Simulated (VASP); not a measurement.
# Rb (Pm-3m) in VASP: a series of runs, part 2 of 3

VASP 6.6.1. Earlier steps stand in the parts before.

### Step 3. Electric field gradients, PBE (94.95 Å³/atom)

Contents of INCAR:

```
SYSTEM = Rb
ALGO = Normal
EDIFF = 1E-8
ENCUT = 520
GGA = PE
ISIF = 2
ISMEAR = -1
LASPH = .True.
LCHARG = .False.
LEFG = .True.
LREAL = .False.
LWAVE = .False.
NBANDS = 10
NELM = 60
PREC = Accurate
SIGMA = 0.08
```

Contents of KPOINTS:

```
k-points
0
Gamma
  10 10 10
  0 0 0
```

Contents of POSCAR:

```
Rb
1.0
    4.5621652346      0.0000000000      0.0000000000
    0.0000000000      4.5621652346      0.0000000000
    0.0000000000      0.0000000000      4.5621652346
Rb
1
Direct
    0.0000000000      0.0000000000      0.0000000000
```

Potentials or basis: VASP PAW PBE potentials, release 64 (Rb_sv).

On the command line:

```bash
> cat potpaw_PBE.64/Rb_sv/POTCAR > POTCAR
> mpirun -np 1 vasp_std > vasp.out
```

OUTCAR:

```text
SYSTEM = Rb
   EDIFF = 1E-8
   ENCUT = 520
   GGA = PE
   ISIF = 2
   ISMEAR = -1
   LASPH = .True.
   LREAL = .False.
   NELM = 60
   PREC = Accurate

 ion  position               nearest neighbor table
   1  0.000  0.000  0.000-

  LATTYP: Found a simple cubic cell.
 ALAT       =     4.5621652346

  Lattice vectors:

 A1 = (   4.5621652346,   0.0000000000,   0.0000000000)
 A2 = (   0.0000000000,   4.5621652346,   0.0000000000)
 A3 = (   0.0000000000,   0.0000000000,   4.5621652346)

Analysis of symmetry for initial positions (statically):
=====================================================================
 Subroutine PRICEL returns:
 Original cell was already a primitive cell.

 Routine SETGRP: Setting up the symmetry group for a
 simple cubic supercell.

 Subroutine GETGRP returns: Found 48 space group operations
 (whereof 48 operations were pure point group operations)
 out of a pool of 48 trial point group operations.

The static configuration has the point symmetry O_h .

Analysis of symmetry for dynamics (positions and initial velocities):
=====================================================================
 Subroutine PRICEL returns:
 Original cell was already a primitive cell.

 Routine SETGRP: Setting up the symmetry group for a
 simple cubic supercell.

 Subroutine GETGRP returns: Found 48 space group operations
 (whereof 48 operations were pure point group operations)
 out of a pool of 48 trial point group operations.

The dynamic configuration has the point symmetry O_h .

 Subroutine INISYM returns: Found 48 space group operations
 (whereof 48 operations are pure point group operations),
 and found     1 'primitive' translations

----------------------------------------------------------------------------------------

                                     Primitive cell

  volume of cell :      94.9539

  direct lattice vectors                    reciprocal lattice vectors
     4.562165235  0.000000000  0.000000000     0.219194165  0.000000000  0.000000000
     0.000000000  4.562165235  0.000000000     0.000000000  0.219194165  0.000000000
     0.000000000  0.000000000  4.562165235     0.000000000  0.000000000  0.219194165

  length of vectors
     4.562165235  4.562165235  4.562165235     0.219194165  0.219194165  0.219194165

  position of ions in fractional coordinates (direct lattice)
     0.000000000  0.000000000  0.000000000

  ion indices of the primitive-cell ions
   primitive index   ion index
                 1           1

----------------------------------------------------------------------------------------

 KPOINTS: k-points

Automatic generation of k-mesh.
 Grid dimensions read from file:
 generate k-points for:   10   10   10

 Generating k-lattice:

  Cartesian coordinates                     Fractional coordinates (reciprocal lattice)
     0.021919417  0.000000000  0.000000000     0.100000000  0.000000000  0.000000000
     0.000000000  0.021919417  0.000000000     0.000000000  0.100000000  0.000000000
[... 69 lines left out ...]
   NELECT =       9.0000    total number of electrons
   NUPDOWN=      -1.0000    fix difference up-down
   EMIN   =  10.00;   EMAX   =-10.00  energy-range for DOS
   EFERMI =   0.00;   METHOD = LEGACY
   ISMEAR =    -1;   SIGMA  =   0.08  broadening in eV -4-tet -1-fermi 0-gaus
   EFERMI_NEDOS =   21; number of points for ismear=-14 and -15
   IALGO  =     38    algorithm
   IMIX   =      4    mixing-type and parameters
     AMIX     =   0.40;   BMIX     =  1.00
     AMIX_MAG =   1.60;   BMIX_MAG =  1.00
  volume/ion in A,a.u.               =      94.95       640.78
  Fermi-wavevector in a.u.,A,eV,Ry     =   0.746422  1.410534  7.580437  0.557146
  Thomas-Fermi vector in A             =   1.842240
   LORBIT       =      0    0 simple, 1 ext, 2 COOP (PROOUT), +10 PAW based schemes
   GGA     = PE    functional components
   LHFCALC =     F    Hartree Fock is set to
   AEXX    =    0.0000 exact exchange contribution
   IVDW    =     0    specifies the selected vdW correction
   LEPSILON=     F    determine dielectric tensor
   LRPA    =     F    only Hartree local field effects (RPA)
 non-spin polarized calculation
  energy-cutoff  :      520.00
  volume of cell :       94.95
 maximum number of plane-waves:      2579
 NGX is ok and might be reduce to    36
   NGX = 17   NGY = 17   NGZ = 17

 number of electron       9.0000000 magnetization

 Free energy of the ion-electron system (eV)
  ---------------------------------------------------
  ext. energy  EPLUGINS =         0.00000000
  ---------------------------------------------------
  free energy    TOTEN  =        -0.84994940 eV

  energy without entropy =       -0.83219261  energy(sigma->0) =       -0.84107100

 E-fermi :  -0.0481     XC(G=0):  -5.3529

 val. band max:       -0.1130689002   @ k =   0.5000   0.1000   0.0000
 cond. band min:      -0.0461682732   @ k =   0.4000   0.2000   0.2000
 fundamental gap:      0.0669006270
 Fermi energy:        -0.0481026667

 k-point     1 :       0.0000    0.0000    0.0000
  band No.  band energies     occupation
      1     -29.1293      2.00000
      2     -13.1562      2.00000
      3     -13.1562      2.00000
      4     -13.1562      2.00000
      5      -1.9768      2.00000
      6       2.2707      0.00000
      7       2.2707      0.00000
      8       5.7643      0.00000
      9       5.7643      0.00000
     10       5.7646      0.00000
[... 287 lines left out ...]
 k-point    24 :       0.3000    0.1000    0.1000
  band No.  band energies     occupation
      1     -29.1249      2.00000
      2     -13.2414      2.00000
      3     -13.1608      2.00000
      4     -13.1596      2.00000
      5      -1.0355      1.99999
      6       1.5772      0.00000
      7       2.6050      0.00000
      8       3.9791      0.00000
      9       4.1173      0.00000
     10       5.3495      0.00000

 [... further k-points ...]

------------------------ aborting loop because EDIFF is reached ----------------------------------------

  FORCE on cell =-STRESS in cart. coord.  units (eV):
  Direction    XX          YY          ZZ          XY          YZ          ZX
  --------------------------------------------------------------------------------------
  -------------------------------------------------------------------------------------
  Total        0.0564170      0.0564170      0.0564170      0.0000000     -0.0000000      0.0000000
  in kB        0.9519364      0.9519364      0.9519364      0.0000000     -0.0000000      0.0000000
  external PRESSURE =       0.9519364 kB  Pullay stress =       0.0000000 kB

 VOLUME and BASIS-vectors are now :
 -----------------------------------------------------------------------------
  energy-cutoff  :      520.00
  volume of cell :       94.95
      direct lattice vectors                 reciprocal lattice vectors
     4.562165235  0.000000000  0.000000000     0.219194165  0.000000000  0.000000000
     0.000000000  4.562165235  0.000000000     0.000000000  0.219194165  0.000000000
     0.000000000  0.000000000  4.562165235     0.000000000  0.000000000  0.219194165

 POSITION                                       TOTAL-FORCE (eV/Angst)
 -----------------------------------------------------------------------------------
      0.00000      0.00000      0.00000         0.000000      0.000000      0.000000
 -----------------------------------------------------------------------------------
    total drift:                                0.000000      0.000000     -0.000000

  FREE ENERGIE OF THE ION-ELECTRON SYSTEM (eV)
  ---------------------------------------------------
  free  energy   TOTEN  =        -0.8499494021 eV

  energy  without entropy=       -0.8321926077  energy(sigma->0) =       -0.84107100

 Electric field gradients (V/A^2)
---------------------------------------------------------------------
 ion       V_xx      V_yy      V_zz      V_xy      V_xz      V_yz
---------------------------------------------------------------------
   1       0.000     0.000     0.000    -0.000     0.000     0.000
---------------------------------------------------------------------

 Electric field gradients after diagonalization (V/A^2)
 (convention: |V_zz| > |V_xx| > |V_yy|)
----------------------------------------------------------------------
 ion       V_xx      V_yy      V_zz     asymmetry (V_yy - V_xx)/ V_zz
----------------------------------------------------------------------
   1       0.000     0.000     0.000      -0.193
----------------------------------------------------------------------

           NMR quadrupolar parameters

 Cq : quadrupolar parameter    Cq=e*Q*V_zz/h
 eta: asymmetry parameters     (V_yy - V_xx)/ V_zz
 Q  : nuclear electric quadrupole moment in mb (millibarn)
----------------------------------------------------------------------
 ion       Cq(MHz)       eta       Q (mb)
----------------------------------------------------------------------
   1       0.000      -0.193       1.000
----------------------------------------------------------------------
```

OSZICAR:

```text
N       E                     dE             d eps       ncg     rms          rms(c)
DAV:   1     0.452198221070E+02    0.45220E+02   -0.32430E+03  1120   0.651E+02
DAV:   2     0.234451828806E+01   -0.42875E+02   -0.41782E+02  1232   0.125E+02
DAV:   3    -0.696987341404E+00   -0.30415E+01   -0.30365E+01  1424   0.339E+01
DAV:   4    -0.847330883655E+00   -0.15034E+00   -0.15010E+00  1628   0.649E+00
DAV:   5    -0.850651849805E+00   -0.33210E-02   -0.33159E-02  1430   0.850E-01    0.111E+00
DAV:   6    -0.849982443352E+00    0.66941E-03   -0.25024E-03  1610   0.275E-01    0.677E-01
DAV:   7    -0.849868286187E+00    0.11416E-03   -0.37773E-03  1590   0.334E-01    0.567E-02
DAV:   8    -0.849934784644E+00   -0.66498E-04   -0.16139E-04  1404   0.985E-02    0.298E-02
DAV:   9    -0.849950659607E+00   -0.15875E-04   -0.20467E-05  1528   0.336E-02    0.806E-03
DAV:  10    -0.849949257982E+00    0.14016E-05   -0.97229E-06  1560   0.174E-02    0.954E-04
DAV:  11    -0.849949369255E+00   -0.11127E-06   -0.52240E-07  1488   0.422E-03    0.547E-04
DAV:  12    -0.849949395309E+00   -0.26054E-07   -0.74908E-08  1260   0.125E-03    0.244E-04
DAV:  13    -0.849949402136E+00   -0.68271E-08   -0.85068E-10   806   0.200E-04
   1 F= -.84994940E+00 E0= -.84107100E+00  d E =-.177568E-01
```

stdout:

```text
POSCAR found type information on POSCAR Rb
 POSCAR found :  1 types and       1 ions
 scaLAPACK will be used
 LDA part: xc-table for (Slater+PW92), standard interpolation
 POSCAR, INCAR and KPOINTS ok, starting setup
 FFT: planning ... GRIDC
 FFT: planning ... GRID_SOFT
 FFT: planning ... GRID
 WAVECAR not read
 entering main loop
ion   1
```

Run time: 57 s. Hardware: 1 thread of Intel Xeon 8259CL, shared host; peak memory 0.22 GiB.

Results:

| Property | Result |
| --- | --- |
| Free energy | -0.8499 eV |
| Pressure | 0.1 GPa |
| Band gap on the k mesh | zero (an odd number of electrons rules out a gap without spin polarisation) |
| Largest electric field gradient by atom | under 0.05 V/Å² on every atom |

### Step 4. Electric field gradients, PBE (96.93 Å³/atom)

This run uses another cell than the first one, of 96.93 Å³/atom.

Contents of INCAR:

```
PREC     = Accurate       # precision mode
ENCUT    = 520            # plane-wave cutoff, eV
EDIFF    = 1E-8           # SCF threshold, eV
ISMEAR   = -1             # smearing method
SIGMA    = 0.08           # smearing width, eV
LREAL    = False          # projectors in reciprocal space
LASPH    = True           # aspherical terms in the spheres
NELM     = 100            # most SCF steps
ALGO     = Normal         # electronic algorithm
ISIF     = 2              # what is computed and relaxed
LWAVE    = False          # write WAVECAR
LCHARG   = False          # write CHGCAR
GGA      = PE             # functional
LEFG     = True         
NBANDS   = 10             # bands
```

Contents of KPOINTS:

```
Automatic mesh
0
Gamma
  10 10 10
```

Contents of POSCAR:

```
Rb
1.0
    4.5936294374      0.0000000000      0.0000000000
    0.0000000000      4.5936294374      0.0000000000
    0.0000000000      0.0000000000      4.5936294374
Rb
1
Direct
    0.0000000000      0.0000000000      0.0000000000
```

Potentials or basis: VASP PAW PBE potentials, release 64 (Rb_sv).

On the command line:

```bash
> cat potpaw_PBE.64/Rb_sv/POTCAR > POTCAR
> mpirun -np 1 vasp_std > vasp.out
```

OUTCAR:

```text
PREC = Accurate
   ENCUT = 520
   EDIFF = 1E-8
   ISMEAR = -1
   LREAL = False
   LASPH = True
   NELM = 100
   ISIF = 2
   GGA = PE

 ion  position               nearest neighbor table
   1  0.000  0.000  0.000-

  LATTYP: Found a simple cubic cell.
 ALAT       =     4.5936294374

  Lattice vectors:

 A1 = (   4.5936294374,   0.0000000000,   0.0000000000)
 A2 = (   0.0000000000,   4.5936294374,   0.0000000000)
 A3 = (   0.0000000000,   0.0000000000,   4.5936294374)

Analysis of symmetry for initial positions (statically):
=====================================================================
 Subroutine PRICEL returns:
 Original cell was already a primitive cell.

 Routine SETGRP: Setting up the symmetry group for a
 simple cubic supercell.

[... 492 lines left out ...]
  in kB        0.4580085      0.4580085      0.4580085      0.0000000      0.0000000     -0.0000000
  external PRESSURE =       0.4580085 kB  Pullay stress =       0.0000000 kB

 VOLUME and BASIS-vectors are now :
 -----------------------------------------------------------------------------
  energy-cutoff  :      520.00
  volume of cell :       96.93
      direct lattice vectors                 reciprocal lattice vectors
     4.593629437  0.000000000  0.000000000     0.217692788  0.000000000  0.000000000
     0.000000000  4.593629437  0.000000000     0.000000000  0.217692788  0.000000000
     0.000000000  0.000000000  4.593629437     0.000000000  0.000000000  0.217692788

 POSITION                                       TOTAL-FORCE (eV/Angst)
 -----------------------------------------------------------------------------------
      0.00000      0.00000      0.00000         0.000000      0.000000      0.000000
 -----------------------------------------------------------------------------------
    total drift:                                0.000000      0.000000     -0.000000

  FREE ENERGIE OF THE ION-ELECTRON SYSTEM (eV)
  ---------------------------------------------------
  free  energy   TOTEN  =        -0.8508350621 eV

  energy  without entropy=       -0.8329562714  energy(sigma->0) =       -0.84189567

 Electric field gradients (V/A^2)
---------------------------------------------------------------------
 ion       V_xx      V_yy      V_zz      V_xy      V_xz      V_yz
---------------------------------------------------------------------
   1       0.000     0.000     0.000    -0.000     0.000    -0.000
---------------------------------------------------------------------

 Electric field gradients after diagonalization (V/A^2)
 (convention: |V_zz| > |V_xx| > |V_yy|)
----------------------------------------------------------------------
 ion       V_xx      V_yy      V_zz     asymmetry (V_yy - V_xx)/ V_zz
----------------------------------------------------------------------
   1       0.000     0.000     0.000      -0.180
----------------------------------------------------------------------

           NMR quadrupolar parameters

 Cq : quadrupolar parameter    Cq=e*Q*V_zz/h
 eta: asymmetry parameters     (V_yy - V_xx)/ V_zz
 Q  : nuclear electric quadrupole moment in mb (millibarn)
----------------------------------------------------------------------
 ion       Cq(MHz)       eta       Q (mb)
----------------------------------------------------------------------
   1       0.000      -0.180       1.000
----------------------------------------------------------------------
```

OSZICAR:

```text
N       E                     dE             d eps       ncg     rms          rms(c)
DAV:   1     0.444739515134E+02    0.44474E+02   -0.32033E+03  1120   0.643E+02
DAV:   2     0.222188995064E+01   -0.42252E+02   -0.41261E+02  1244   0.125E+02
DAV:   3    -0.704971478172E+00   -0.29269E+01   -0.29190E+01  1460   0.336E+01
DAV:   4    -0.849460660832E+00   -0.14449E+00   -0.14388E+00  1622   0.629E+00
DAV:   5    -0.851387590086E+00   -0.19269E-02   -0.19254E-02  1512   0.729E-01    0.107E+00
DAV:   6    -0.850817943298E+00    0.56965E-03   -0.22904E-03  1540   0.259E-01    0.654E-01
DAV:   7    -0.850750789110E+00    0.67154E-04   -0.35880E-03  1592   0.327E-01    0.549E-02
DAV:   8    -0.850820623877E+00   -0.69835E-04   -0.16365E-04  1416   0.947E-02    0.312E-02
DAV:   9    -0.850836093160E+00   -0.15469E-04   -0.19567E-05  1528   0.329E-02    0.796E-03
DAV:  10    -0.850834900161E+00    0.11930E-05   -0.94955E-06  1612   0.171E-02    0.904E-04
DAV:  11    -0.850835024029E+00   -0.12387E-06   -0.47515E-07  1436   0.406E-03    0.466E-04
DAV:  12    -0.850835059016E+00   -0.34986E-07   -0.78702E-08  1282   0.125E-03    0.249E-04
DAV:  13    -0.850835062118E+00   -0.31022E-08   -0.13540E-09   760   0.250E-04
   1 F= -.85083506E+00 E0= -.84189567E+00  d E =-.178788E-01
```

stdout:

```text
POSCAR found type information on POSCAR Rb
 POSCAR found :  1 types and       1 ions
 scaLAPACK will be used
 LDA part: xc-table for (Slater+PW92), standard interpolation
 POSCAR, INCAR and KPOINTS ok, starting setup
 FFT: planning ... GRIDC
 FFT: planning ... GRID_SOFT
 FFT: planning ... GRID
 WAVECAR not read
 entering main loop
ion   1
```

It took 67 s on 1 thread of Intel Xeon 8259CL, shared host; peak memory 0.22 GiB.

What came out:

```yaml
Free_energy: -0.8508 eV
Pressure: 0.0 GPa
Band_gap_on_the_k_mesh: zero (an odd number of electrons rules out a gap without spin polarisation)
Largest_electric_field_gradient_by_atom: under 0.05 V/Å² on every atom
```

Levels at points of the mesh, in eV from the Fermi level:
| k point | band 1 | band 2 | band 3 | band 4 | band 5 | band 6 | band 7 | band 8 | band 9 |
| --- | --- | --- | --- | --- | --- | --- | --- | --- | --- |
| (0.00, 0.00, 0.00) | -29.09 | -13.12 | -13.12 | -13.12 | -1.90 | 2.32 | 2.32 | 5.73 | 5.73 |
| (0.50, 0.00, 0.00) | -29.08 | -13.24 | -13.10 | -13.10 | -0.17 | 0.31 | 2.90 | 4.08 | 4.08 |
| (0.50, 0.50, 0.00) | -29.08 | -13.22 | -13.22 | -13.09 | 0.81 | 1.66 | 2.11 | 2.11 | 4.56 |
| (0.50, 0.50, 0.50) | -29.07 | -13.21 | -13.21 | -13.21 | 1.81 | 1.81 | 1.81 | 3.64 | 4.13 |

(Part 2 of 3 ends here.)

The gap in the log of VASP goes by the Fermi energy; the results here count the filled bands.